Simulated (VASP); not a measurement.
# Mg26O27 (a cell with a defect) in VASP: single point with PBE

Aim: the single point of Mg26O27 (a cell with a defect) with PBE.

Program: VASP 6.6.1. These are calculated values, not measurements. Logs are shortened: lines on timing, memory, paths and dates and some standing lists are left out, and cuts for length are marked.

## Step 1: The cell of the first run

The cell holds a defect, 53 atoms: a = 9.025 Å, b = 9.025 Å, c = 9.025 Å, α = 60.00°, β = 60.00°, γ = 60.00°.

## Step 2: Single point, PBE

INCAR

```
SYSTEM = Mg26O27
  ALGO = Normal
  EDIFF = 1E-6
  ENCUT = 520
  GGA = PE
  GGA_COMPAT = .False.
  ISIF = 2
  ISMEAR = -1
  LASPH = .True.
  LCHARG = .False.
  LREAL = Auto
  LWAVE = .False.
  NBANDS = 139
  NELECT = 216.0
  NELM = 120
  PREC = Accurate
  SIGMA = 0.01
```

KPOINTS

```
k-points
0
Gamma
  1 1 1
  0 0 0
```

POSCAR

```
Mg26O27
1.0
    0.0000000000      6.3815718500      6.3815718500
    6.3815718500      0.0000000000      6.3815718500
    6.3815718500      6.3815718500      0.0000000000
Mg O
26 27
Direct
   -0.0009830650     -0.0045514649      0.0027200979
    0.0004828748      0.0137082998      0.3310873167
    0.0004774686      0.0137063410      0.6546170909
    0.0028751537      0.3283106497      0.0001529404
   -0.1459909129      0.5204524180      0.3127421499
    0.0028807950      0.3283092394      0.6685570734
    0.0085209414      0.6749702270     -0.0220063338
    0.0085272878      0.6749750064      0.3384104341
    0.0001506682      0.6665983867      0.6665797393
    0.3331635293     -0.0003881489     -0.0005953079
    0.3331553808     -0.0003955138      0.3335618638
    0.3331631375     -0.0003885406      0.6677260086
    0.3213794420      0.3306986193      0.0098077717
    0.3213918997      0.3306990111      0.3380102192
    0.3365352691      0.3328479331      0.6652638409
    0.3290004484      0.6654656721      0.0027203329
    0.3472622501      0.6669295747      0.3310883352
    0.3472578625      0.6669255005      0.6546180311
    0.6642492006     -0.0121709826      0.0098065181
    0.6642506893     -0.0121602486      0.3380088089
    0.6664004731      0.0029828858      0.6652629791
    0.6648959848      0.3313452469      0.0018316020
    0.6643599884      0.3308067432      0.3329864569
    0.6643578729      0.3308061947      0.6717394399
    0.6618625629      0.6693237341      0.0001531754
    0.6618611526      0.6693295320      0.6685554281
    0.1737020324      0.1591648616      0.1555633978
    0.1737127664      0.1591616492      0.5114587090
    0.1660072197      0.1661496611      0.8338746511
    0.1506310706      0.5099450537      0.1696710506
    0.1694807369      0.5018140633      0.5002448574
    0.1694683575      0.5018095189      0.8283704429
    0.1669981198      0.8334472486      0.1662368653
    0.1682195273      0.8346680293      0.4984999111
    0.1669980414      0.8334460733      0.8332260648
    0.4977193824      0.1641670774      0.1690035034
    0.4997311908      0.1661793560      0.5003612864
    0.4997278218      0.1661755168      0.8336317642
    0.4935536376      0.4973259057      0.1681505788
    0.5021112471      0.4902318854      0.5037716531
    0.4935435303      0.4973278645      0.8408745723
    0.4927162263      0.8401503777      0.1555633978
    0.4927133274      0.8401609550      0.5114590224
    0.4997020444      0.8324545464      0.8338748862
    0.8308774272      0.1600014893      0.1681508922
    0.8237839554      0.1685596473      0.5037711046
    0.8308798560      0.1599912254      0.8408745723
    0.8302080780      0.4966559297      0.1371692618
    0.8302174017      0.4966644699      0.5358228475
    0.8325418290      0.4989887405      0.8341942432
    0.8434970453      0.8170789458      0.1696710506
    0.8353655847      0.8359282988      0.5002453275
    0.8353609620      0.8359163111      0.8283705213
```

Potentials or basis: VASP PAW PBE potentials, release 64 (Mg, O).

The run is started by

```bash
$ cat potpaw_PBE.64/Mg/POTCAR potpaw_PBE.64/O/POTCAR > POTCAR
$ mpirun -np 1 vasp_gam > vasp.out
```

OUTCAR:

```text
SYSTEM = Mg26O27
   EDIFF = 1E-6
   ENCUT = 520
   GGA = PE
   ISIF = 2
   ISMEAR = -1
   LASPH = .True.
   LREAL = Auto
   NELECT = 216.0
   NELM = 120
   PREC = Accurate

 ion  position               nearest neighbor table
   1  0.999  0.995  0.003-  47 2.11  45 2.11  35 2.12  33 2.12  51 2.13  29 2.16   8 2.97   7 2.97
                            16 2.98   4 3.01   6 3.01  12 3.02  10 3.02  22 3.02  20 3.02  19 3.02
   2  0.000  0.014  0.331-  27 2.04  46 2.09  45 2.13  34 2.14  52 2.19  33 2.20   4 2.92   3 2.92
                            23 2.95  11 2.95   8 2.99  10 3.00  21 3.02   1 3.06   9 3.08  20 3.13
   3  0.000  0.014  0.655-  28 2.04  46 2.10  47 2.13  34 2.14  53 2.19  35 2.20   6 2.92   2 2.92
                            24 2.95  11 2.95   7 2.99  12 3.00  21 3.02   1 3.06   9 3.08  19 3.13
   4  0.003  0.328  0.000-  48 1.96  27 2.08  29 2.10  50 2.15  32 2.17  45 2.17   2 2.92  13 2.93
                            10 2.97   6 2.99   1 3.01  15 3.02  22 3.03  23 3.03   9 3.03   7 3.06
   5  0.854  0.520  0.313-  49 1.82  48 1.82  30 2.29  51 2.29   8 2.56   7 2.56  24 2.86  23 2.86
                             6 3.40  26 3.40   4 3.40  25 3.40
   6  0.003  0.328  0.669-  49 1.96  28 2.08  29 2.10  50 2.15  31 2.17  47 2.17   3 2.92  14 2.93
                            12 2.97   4 2.99   1 3.01  15 3.02  22 3.03  24 3.03   9 3.03   8 3.06
   7  0.009  0.675  0.978-  35 2.03  53 2.06  32 2.06  51 2.14  30 2.14  48 2.28   5 2.56   9 2.89
                             1 2.97  16 2.97  13 2.98  19 2.98  18 2.99   3 2.99  25 3.06   4 3.06
   8  0.009  0.675  0.338-  33 2.03  31 2.06  52 2.06  30 2.14  51 2.14  49 2.28   5 2.56   9 2.89
                            16 2.97   1 2.97  14 2.98  20 2.98   2 2.99  17 2.99  26 3.06   6 3.06
   9  0.000  0.667  0.667-  32 2.11  53 2.11  31 2.11  52 2.11  50 2.14  34 2.15   7 2.89   8 2.89
                            21 3.02  15 3.02   4 3.03  25 3.03   6 3.03  26 3.03  18 3.08   3 3.08
  10  0.333  1.000  0.999-  42 2.01  27 2.01  33 2.12  29 2.12  44 2.12  38 2.13  25 2.97   4 2.97
                            19 2.98  13 2.98  12 2.99   2 3.00  17 3.00  15 3.01  21 3.01  11 3.02
  11  0.333  1.000  0.334-  36 2.10  34 2.11  27 2.16  42 2.16  28 2.16  43 2.16   2 2.95  17 2.95
                             3 2.95  18 2.95  13 2.96  19 2.96  20 2.96  14 2.96  10 3.02  12 3.02
  12  0.333  1.000  0.668-  43 2.01  28 2.01  35 2.12  29 2.12  44 2.12  37 2.13  26 2.97   6 2.97
                            14 2.98  20 2.98  10 2.99  18 3.00   3 3.00  15 3.01  21 3.01  11 3.02
  13  0.321  0.331  0.010-  27 2.04  32 2.13  36 2.14  41 2.16  30 2.17  38 2.18   4 2.93  11 2.96
                            14 2.96   7 2.98  10 2.98  16 3.02  15 3.03  22 3.07  24 3.07  19 3.09
  14  0.321  0.331  0.338-  28 2.04  31 2.13  36 2.14  39 2.16  30 2.17  37 2.18   6 2.93  11 2.96
[... 38 lines left out ...]
  40  0.502  0.490  0.504-  15 2.06  17 2.09  18 2.10  23 2.11  24 2.11
  41  0.494  0.497  0.841-  16 2.11  22 2.12  18 2.13  24 2.14  13 2.16  26 2.17
  42  0.493  0.840  0.156-  10 2.01  17 2.04  19 2.04  25 2.08  11 2.16
  43  0.493  0.840  0.511-  12 2.01  18 2.04  20 2.04  26 2.08  11 2.16
  44  0.500  0.832  0.834-  25 2.10  26 2.10  10 2.12  12 2.12  21 2.15  16 2.16
  45  0.831  0.160  0.168-   1 2.11  22 2.12   2 2.13  23 2.14  20 2.16   4 2.17
  46  0.824  0.169  0.504-  21 2.06   2 2.09   3 2.10  23 2.11  24 2.11
  47  0.831  0.160  0.841-   1 2.11  22 2.12   3 2.13  24 2.14  19 2.16   6 2.17
  48  0.830  0.497  0.137-   5 1.82   4 1.96  25 1.96  23 2.13   7 2.28
  49  0.830  0.497  0.536-   5 1.82   6 1.96  26 1.96  24 2.13   8 2.28
  50  0.833  0.499  0.834-   9 2.14  22 2.14   4 2.15  25 2.15   6 2.15  26 2.15
  51  0.843  0.817  0.170-   1 2.13   8 2.14   7 2.14  20 2.17  19 2.17   5 2.29
  52  0.835  0.836  0.500-   8 2.06   9 2.11  21 2.12  20 2.13  26 2.17   2 2.19
  53  0.835  0.836  0.828-   7 2.06   9 2.11  21 2.12  19 2.13  25 2.17   3 2.19

  LATTYP: Found a face centered cubic cell.
 ALAT       =    12.7631437000

  Lattice vectors:

 A1 = (   0.0000000000,   6.3815718500,   6.3815718500)
 A2 = (   6.3815718500,   0.0000000000,   6.3815718500)
 A3 = (   6.3815718500,   6.3815718500,   0.0000000000)

Analysis of symmetry for initial positions (statically):
=====================================================================
 Subroutine PRICEL returns:
 Original cell was already a primitive cell.

 Routine SETGRP: Setting up the symmetry group for a
 face centered cubic supercell.

 Subroutine GETGRP returns: Found  2 space group operations
 (whereof  1 operations were pure point group operations)
 out of a pool of 48 trial point group operations.

The static configuration has the point symmetry C_1 .
 The point group associated with its full space group is C_1h.

Analysis of symmetry for dynamics (positions and initial velocities):
=====================================================================
 Subroutine PRICEL returns:
 Original cell was already a primitive cell.

 Routine SETGRP: Setting up the symmetry group for a
 face centered cubic supercell.

 Subroutine GETGRP returns: Found  2 space group operations
 (whereof  1 operations were pure point group operations)
 out of a pool of 48 trial point group operations.

[... 151 lines left out ...]
     0.000000000  0.000000000  0.000000000

 Subroutine IBZKPT returns following result:
 ===========================================

 Found      1 irreducible k-points:

 Following reciprocal coordinates:
            Coordinates               Weight
  0.000000  0.000000  0.000000      1.000000
   k-points           NKPTS =      1   k-points in BZ     NKDIM =      1   number of bands    NBANDS=    139
   number of dos      NEDOS =    301   number of ions     NIONS =     53
   total plane-waves  NPLWV = 343000
   dimension x,y,z NGX =    70 NGY =   70 NGZ =   70
   dimension x,y,z NGXF=   140 NGYF=  140 NGZF=  140
   ions per type =              26  27
   NGX,Y,Z   is equivalent  to a cutoff of  12.89, 12.89, 12.89 a.u.
   NGXF,Y,Z  is equivalent  to a cutoff of  25.79, 25.79, 25.79 a.u.
 SYSTEM =  Mg26O27
   PREC   = accura    normal or accurate (medium, high low for compatibility)
   ISTART =      0    job   : 0-new  1-cont  2-samecut
   ICHARG =      2    charge: 1-file 2-atom 10-const
   ISPIN  =      1    spin polarized calculation?
   LNONCOLLINEAR =      F non collinear calculations
   LSORBIT =      F    spin-orbit coupling
   LASPH  =      T    aspherical Exc in radial PAW
   ENCUT  =  520.0 eV  38.22 Ry    6.18 a.u.  16.78 16.78 16.78*2*pi/ulx,y,z
   NELM   =    120;   NELMIN=  2; NELMDL= -5     # of ELM steps
   EDIFF  = 0.1E-05   stopping-criterion for ELM
   LREAL  =      T    real-space projection
   EDIFFG = 0.1E-04   stopping-criterion for IOM
   NSW    =      0    number of steps for IOM
   IBRION =     -1    ionic relax: 0-MD 1-quasi-New 2-CG
   NFREE  =      0    steps in history (QN), initial steepest desc. (CG)
   ISIF   =      2    stress and relaxation
   ISYM   =      2    0-nonsym 1-usesym 2-fastsym
   POTIM  = 0.5000    time-step for ionic-motion
   TEBEG  =    0.0;   TEEND  =   0.0 temperature during run
   PSTRESS=    0.0 pullay stress
   NELECT =     216.0000    total number of electrons
   NUPDOWN=      -1.0000    fix difference up-down
   EMIN   =  10.00;   EMAX   =-10.00  energy-range for DOS
   EFERMI =   0.00;   METHOD = LEGACY
   ISMEAR =    -1;   SIGMA  =   0.01  broadening in eV -4-tet -1-fermi 0-gaus
   EFERMI_NEDOS =   21; number of points for ismear=-14 and -15
   IALGO  =     38    algorithm
   IMIX   =      4    mixing-type and parameters
     AMIX     =   0.40;   BMIX     =  1.00
     AMIX_MAG =   1.60;   BMIX_MAG =  1.00
  volume/ion in A,a.u.               =       9.81        66.18
  Fermi-wavevector in a.u.,A,eV,Ry     =   1.221673  2.308628 20.306500  1.492486
  Thomas-Fermi vector in A             =   2.356847
   LORBIT       =      0    0 simple, 1 ext, 2 COOP (PROOUT), +10 PAW based schemes
   GGA     = PE    functional components
   LHFCALC =     F    Hartree Fock is set to
   AEXX    =    0.0000 exact exchange contribution
   IVDW    =     0    specifies the selected vdW correction
   LEPSILON=     F    determine dielectric tensor
   LRPA    =     F    only Hartree local field effects (RPA)
 non-spin polarized calculation
  energy-cutoff  :      520.00
  volume of cell :      519.77
 maximum number of plane-waves:      7034
 NGX is ok and might be reduce to    70
   NGX = 33   NGY = 33   NGZ = 33

 number of electron     216.0000002 magnetization

 Free energy of the ion-electron system (eV)
  ---------------------------------------------------
  ext. energy  EPLUGINS =         0.00000000
  ---------------------------------------------------
  free energy    TOTEN  =      -302.07469548 eV

  energy without entropy =     -302.07469548  energy(sigma->0) =     -302.07469548

 E-fermi :   3.3358     XC(G=0): -10.8400

 val. band max:        3.0819990652   @ k =   0.0000   0.0000   0.0000
 cond. band min:       7.2284423368   @ k =   0.0000   0.0000   0.0000
 fundamental gap:      4.1464432716
 Fermi energy:         3.3358330506

 k-point     1 :       0.0000    0.0000    0.0000
  band No.  band energies     occupation
      1     -14.3253      2.00000
      2     -13.5698      2.00000
      3     -13.5462      2.00000
      4     -13.5167      2.00000
      5     -13.5133      2.00000
      6     -13.4706      2.00000
[... 112 lines left out ...]
    119      11.4035      0.00000
    120      11.6591      0.00000
 [bands above 120 left out]

------------------------ aborting loop because EDIFF is reached ----------------------------------------

  FORCE on cell =-STRESS in cart. coord.  units (eV):
  Direction    XX          YY          ZZ          XY          YZ          ZX
  --------------------------------------------------------------------------------------
  -------------------------------------------------------------------------------------
  Total       21.2922869     21.2922869     16.0068179      7.1557765     -0.0012173     -0.0012173
  in kB       65.6326450     65.6326450     49.3403927     22.0574022     -0.0037523     -0.0037522
  external PRESSURE =      60.2018942 kB  Pullay stress =       0.0000000 kB

 VOLUME and BASIS-vectors are now :
 -----------------------------------------------------------------------------
  energy-cutoff  :      520.00
  volume of cell :      519.77
      direct lattice vectors                 reciprocal lattice vectors
     0.000000000  6.381571850  6.381571850    -0.078350603  0.078350603  0.078350603
     6.381571850  0.000000000  6.381571850     0.078350603 -0.078350603  0.078350603
     6.381571850  6.381571850  0.000000000     0.078350603  0.078350603 -0.078350603

 POSITION                                       TOTAL-FORCE (eV/Angst)
 -----------------------------------------------------------------------------------
      6.36988      6.39266     12.72782         0.000258     -0.000699     -0.006973
      2.20034      2.11594      0.09056         0.006964      0.006368      0.002096
      4.26495      4.18053      0.09052        -0.006457     -0.006548      0.003044
      2.09611      0.01932      2.11349         0.010955      0.007508      0.002206
      5.31709      7.44571      8.77122        -0.008866     -0.008866      0.007149
      6.36157      4.28483      2.11351        -0.007309     -0.011672      0.002346
[... 45 lines left out ...]
      8.52689      8.52330     10.66548         0.003273      0.001122     -0.001882
     10.62077     10.61722     10.66538        -0.000731     -0.003442     -0.000466
 -----------------------------------------------------------------------------------
    total drift:                                0.004585     -0.001470      0.003807

  FREE ENERGIE OF THE ION-ELECTRON SYSTEM (eV)
  ---------------------------------------------------
  free  energy   TOTEN  =      -302.0746954800 eV

  energy  without entropy=     -302.0746954800  energy(sigma->0) =     -302.07469548
```

Wall time 4.5 min (1 thread of Intel Xeon (Emerald Rapids), shared host); peak memory 0.66 GiB.

Results:

| Property | Result |
| --- | --- |
| Free energy | -302.0747 eV |
| Largest force | 0.035 eV/Å |

Forces in eV/Å, atoms in the order of the input:
```
Mg   0.000 -0.001 -0.007
Mg   0.007  0.006  0.002
Mg  -0.006 -0.007  0.003
Mg   0.011  0.008  0.002
Mg  -0.009 -0.009  0.007
Mg  -0.007 -0.012  0.002
Mg  -0.002 -0.002 -0.001
Mg   0.002  0.002 -0.001
Mg   0.000  0.000  0.009
Mg   0.011  0.011 -0.001
Mg   0.001  0.001 -0.003
Mg  -0.012 -0.012 -0.001
Mg  -0.002  0.002 -0.004
Mg  -0.001  0.002 -0.004
Mg   0.000 -0.001  0.013
Mg  -0.001  0.000 -0.007
Mg   0.006  0.007  0.002
Mg  -0.007 -0.006  0.003
Mg   0.002 -0.002 -0.004
Mg   0.002 -0.001 -0.004
Mg  -0.001  0.000  0.013
Mg   0.000  0.000 -0.007
Mg   0.007  0.007  0.009
Mg  -0.007 -0.007  0.009
Mg   0.008  0.011  0.002
Mg  -0.012 -0.007  0.002
O   -0.010 -0.003  0.000
O    0.004  0.010 -0.001
O   -0.002  0.002  0.005
O    0.005 -0.006  0.005
O    0.001  0.003 -0.002
O   -0.003 -0.001  0.000
O    0.000  0.000  0.008
O    0.000  0.000 -0.004
O    0.000  0.000  0.007
O    0.000  0.000  0.005
O    0.002  0.002 -0.004
O   -0.002 -0.002 -0.004
O   -0.002 -0.005 -0.004
O    0.004 -0.003 -0.010
O    0.004  0.002 -0.003
O   -0.003 -0.010  0.000
O    0.010  0.004 -0.001
O    0.002 -0.002  0.005
O   -0.005 -0.002 -0.004
O   -0.003  0.004 -0.010
O    0.002  0.004 -0.003
O   -0.012 -0.012 -0.009
O    0.023  0.023 -0.012
O   -0.001 -0.001  0.002
O   -0.006  0.005  0.005
O    0.003  0.001 -0.002
O   -0.001 -0.003  0.000
```

Caveat: the k points lie up to 0.85 Å⁻¹ apart, too coarse for converged energies, forces and pressures; the cell carries a net charge on a neutralising background, which shifts energy and pressure; the cell is charged against a uniform background, so pressure and absolute levels hang on convention.
